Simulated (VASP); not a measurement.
# In (I4/mmm) in VASP: relaxation of cell and atoms with PBEsol

Aim: the relaxation of cell and atoms of In with PBEsol.

Everything below comes from runs of VASP 6.6.1. Logs are shortened: lines on timing, memory, paths and dates and some standing lists are left out, and cuts for length are marked.

**1. The cell of the first run**

It takes space group I4/mmm (No. 139, tetragonal). The conventional cell has a = 3.251 Å, b = 3.251 Å, c = 4.947 Å, α = 90.00°, β = 90.00°, γ = 90.00°. Within 4.3 Å of In (site symmetry 4/mmm) lie 12 In at 3.25 to 3.38 Å.

**2. Relaxation of cell and atoms, PBEsol**

File INCAR:

```
  ALGO = Normal
  EDIFF = 1E-7
  EDIFFG = -0.02
  ENCUT = 500
  GGA = PS
  GGA_COMPAT = False
  IBRION = 2
  ISIF = 3
  ISMEAR = -1
  LASPH = True
  LCHARG = False
  LREAL = False
  LWAVE = False
  NELM = 120
  NELMIN = 4
  NSW = 80
  PREC = Accurate
  SIGMA = 0.02
```

File KPOINTS:

```
k-points
0
Gamma
  9 9 9
```

File POSCAR:

```
In
1.0
   -1.6254700000      1.6254700000      2.4737000000
    1.6254700000     -1.6254700000      2.4737000000
    1.6254700000      1.6254700000     -2.4737000000
In
1
Direct
    0.0000000000      0.0000000000      0.0000000000
```

Potentials or basis: VASP PAW PBE potentials, release 64 (In_d).

Started as:

```bash
cat potpaw_PBE.64/In_d/POTCAR > POTCAR
mpirun -np 1 vasp_std > vasp.out
```

OUTCAR:

```text
EDIFF = 1E-7
   EDIFFG = -0.02
   ENCUT = 500
   GGA = PS
   IBRION = 2
   ISIF = 3
   ISMEAR = -1
   LASPH = True
   LREAL = False
   NELM = 120
   NELMIN = 4
   NSW = 80
   PREC = Accurate

 ion  position               nearest neighbor table
   1  0.000  0.000  0.000-

  LATTYP: Found a body centered tetragonal cell.
 ALAT       =     3.2509400000
 C/A-ratio  =     1.5218367611

  Lattice vectors:

 A1 = (  -1.6254700000,   1.6254700000,   2.4737000000)
 A2 = (   1.6254700000,  -1.6254700000,   2.4737000000)
 A3 = (   1.6254700000,   1.6254700000,  -2.4737000000)

Analysis of symmetry for initial positions (statically):
=====================================================================
 Subroutine PRICEL returns:
 Original cell was already a primitive cell.

 Routine SETGRP: Setting up the symmetry group for a
 body centered tetragonal supercell.

 Subroutine GETGRP returns: Found 16 space group operations
 (whereof 16 operations were pure point group operations)
 out of a pool of 16 trial point group operations.

The static configuration has the point symmetry D_4h.

Analysis of symmetry for dynamics (positions and initial velocities):
=====================================================================
 Subroutine PRICEL returns:
 Original cell was already a primitive cell.

 Routine SETGRP: Setting up the symmetry group for a
 body centered tetragonal supercell.

 Subroutine GETGRP returns: Found 16 space group operations
 (whereof 16 operations were pure point group operations)
 out of a pool of 16 trial point group operations.

The dynamic configuration has the point symmetry D_4h.

 Subroutine INISYM returns: Found 16 space group operations
 (whereof 16 operations are pure point group operations),
 and found     1 'primitive' translations

----------------------------------------------------------------------------------------

                                     Primitive cell

  volume of cell :      26.1436

  direct lattice vectors                    reciprocal lattice vectors
    -1.625470000  1.625470000  2.473700000     0.000000000  0.307603339  0.202126369
     1.625470000 -1.625470000  2.473700000     0.307603339  0.000000000  0.202126369
     1.625470000  1.625470000 -2.473700000     0.307603339  0.307603339  0.000000000

[... 109 lines left out ...]
   IVDW    =     0    specifies the selected vdW correction
   LEPSILON=     F    determine dielectric tensor
   LRPA    =     F    only Hartree local field effects (RPA)
 conjugate gradient relaxation of ions
 non-spin polarized calculation
  energy-cutoff  :      500.00
  volume of cell :       26.14
 maximum number of plane-waves:       673
 NGX is ok and might be reduce to    28

--------------------------------------- Ionic step        1  -------------------------------------------

 number of electron      13.0000006 magnetization

 Free energy of the ion-electron system (eV)
  ---------------------------------------------------
  ext. energy  EPLUGINS =         0.00000000
  ---------------------------------------------------
  free energy    TOTEN  =        -2.96718233 eV

  energy without entropy =       -2.96617840  energy(sigma->0) =       -2.96668037

------------------------ aborting loop because EDIFF is reached ----------------------------------------

  FORCE on cell =-STRESS in cart. coord.  units (eV):
  Direction    XX          YY          ZZ          XY          YZ          ZX
  --------------------------------------------------------------------------------------
  -------------------------------------------------------------------------------------
  Total       -0.1293301     -0.1293301     -0.1462410      0.0000000     -0.0000000      0.0000000
  in kB       -7.9258385     -7.9258385     -8.9622033      0.0000000     -0.0000000      0.0000000
  external PRESSURE =      -8.2712934 kB  Pullay stress =       0.0000000 kB
[... 86 lines left out ...]
  FREE ENERGIE OF THE ION-ELECTRON SYSTEM (eV)
  ---------------------------------------------------
  free  energy   TOTEN  =        -2.9685455587 eV

  energy  without entropy=       -2.9674431802  energy(sigma->0) =       -2.96799437

[... ionic steps 4 to 25 ...]

--------------------------------------- Ionic step       26  -------------------------------------------

 number of electron      12.9999996 magnetization

------------------------ aborting loop because EDIFF is reached ----------------------------------------
[... 65 lines left out ...]
--------------------------------------- Ionic step       28  -------------------------------------------

 number of electron      12.9999999 magnetization

 Free energy of the ion-electron system (eV)
  ---------------------------------------------------
  ext. energy  EPLUGINS =         0.00000000
  ---------------------------------------------------
  free energy    TOTEN  =        -2.97160651 eV

  energy without entropy =       -2.97090589  energy(sigma->0) =       -2.97125620

 E-fermi :   7.6321     XC(G=0): -10.5179

 val. band max:        7.5548771887   @ k =  -0.3333   0.4444   0.2222
 cond. band min:       7.6381363803   @ k =  -0.4444   0.2222   0.0000
 fundamental gap:      0.0832591915
 Fermi energy:         7.6321214454

 k-point     1 :       0.0000    0.0000    0.0000
  band No.  band energies     occupation
      1      -7.2255      2.00000
      2      -6.9679      2.00000
      3      -6.8420      2.00000
      4      -6.8420      2.00000
      5      -6.6434      2.00000
      6      -2.1149      2.00000
      7      17.9211      0.00000
      8      18.4673      0.00000
      9      18.4673      0.00000
     10      19.7021      0.00000
[... 287 lines left out ...]
 k-point    24 :       0.4444    0.4444   -0.0000
  band No.  band energies     occupation
      1      -7.1319      2.00000
      2      -7.1153      2.00000
      3      -6.7265      2.00000
      4      -6.6583      2.00000
      5      -6.4496      2.00000
      6       6.3493      2.00000
      7       6.9014      2.00000
      8       9.4139      0.00000
      9      11.3247      0.00000
     10      14.7244      0.00000

 [... further k-points ...]

------------------------ aborting loop because EDIFF is reached ----------------------------------------

  FORCE on cell =-STRESS in cart. coord.  units (eV):
  Direction    XX          YY          ZZ          XY          YZ          ZX
  --------------------------------------------------------------------------------------
  -------------------------------------------------------------------------------------
  Total        0.0029154      0.0029154      0.0068768      0.0000000      0.0000000      0.0000000
  in kB        0.1829513      0.1829513      0.4315365      0.0000000      0.0000000      0.0000000
  external PRESSURE =       0.2658131 kB  Pullay stress =       0.0000000 kB
[... 16 lines left out ...]
  FREE ENERGIE OF THE ION-ELECTRON SYSTEM (eV)
  ---------------------------------------------------
  free  energy   TOTEN  =        -2.9716065092 eV

  energy  without entropy=       -2.9709058850  energy(sigma->0) =       -2.97125620

 reached required accuracy - stopping structural energy minimisation
```

Run time: 3.7 min. Hardware: 1 thread of Intel Xeon 8481C, shared host; peak memory 0.18 GiB.

Results:

```yaml
Free_energy: -2.9716 eV
Relaxed_volume: 25.53 Å³/atom
Relaxed_cell: a = 3.463 Å, b = 3.463 Å, c = 3.463 Å, α = 127.21°, β = 127.21°, γ = 77.91°
Space_group_after_relaxing_to_0.1_Å: I4/mmm (No. 139)
Energy_gained_by_relaxing: 4.4 meV/atom
Ionic_steps: 28
Pressure_after_relaxing: 0.0 GPa
Band_gap_on_the_k_mesh: zero (an odd number of electrons rules out a gap without spin polarisation)
```

The path:
| step | energy change (eV) | largest force (eV/Å) | pressure (GPa) | volume (Å³) |
| --- | --- | --- | --- | --- |
| 1 | 0.0000 | 0.0000 | -0.83 | 26.14 |
| 2 | -0.0014 | 0.0000 | -0.03 | 25.64 |
| 3 | -0.0014 | 0.0000 | -0.02 | 25.62 |
| 4 | -0.0015 | 0.0000 | -0.02 | 25.60 |
| 5 | -0.0018 | 0.0000 | -0.04 | 25.53 |
| 6 | -0.0023 | 0.0000 | -0.02 | 25.39 |
| 7 | -0.0038 | 0.0000 | 0.70 | 25.11 |
| 8 | 0.0054 | 0.0000 | 2.19 | 24.49 |
| 9 | 0.1017 | 0.0000 | 7.33 | 23.12 |
| 10 | 0.0053 | 0.0000 | 2.27 | 24.45 |
| 11 | 0.0280 | 0.0000 | 4.34 | 23.81 |
| 12 | 0.0051 | 0.0000 | 2.34 | 24.40 |
| 13 | 0.0056 | 0.0000 | 2.65 | 24.29 |
| 14 | 0.0052 | 0.0000 | 2.48 | 24.36 |
| 15 | 0.0052 | 0.0000 | 2.48 | 24.36 |
| 16 | 0.0051 | 0.0000 | 2.50 | 24.35 |
| 17 | 0.0051 | 0.0000 | 2.50 | 24.35 |
| 18 | 0.0051 | 0.0000 | 2.53 | 24.34 |
| 19 | 0.0051 | 0.0000 | 2.53 | 24.34 |
| 20 | 0.0050 | 0.0000 | 2.51 | 24.35 |
| 21 | 0.0049 | 0.0000 | 2.50 | 24.35 |
| 22 | 0.0046 | 0.0000 | 2.46 | 24.37 |
| 23 | 0.0041 | 0.0000 | 2.38 | 24.40 |
| 24 | 0.0032 | 0.0000 | 2.24 | 24.46 |
| 25 | 0.0015 | 0.0000 | 1.95 | 24.59 |
| 26 | -0.0013 | 0.0000 | 1.39 | 24.84 |
| 27 | -0.0042 | 0.0000 | 0.36 | 25.34 |
| 28 | -0.0044 | 0.0000 | 0.03 | 25.53 |

Final structure:
```xyz
1
Lattice="-1.5395 1.5395 2.6931 1.5395 -1.5395 2.6931 1.5395 1.5395 -2.6931" Properties=species:S:1:pos:R:3 pbc="T T T"
In    0.0000    0.0000    0.0000
```

Caveat: the PAW data sets were made with another functional, which shifts forces and pressure a little; spin-orbit coupling is left out, which moves the levels of the heavy elements.

The gap in the log of VASP goes by the Fermi energy; the results here count the filled bands.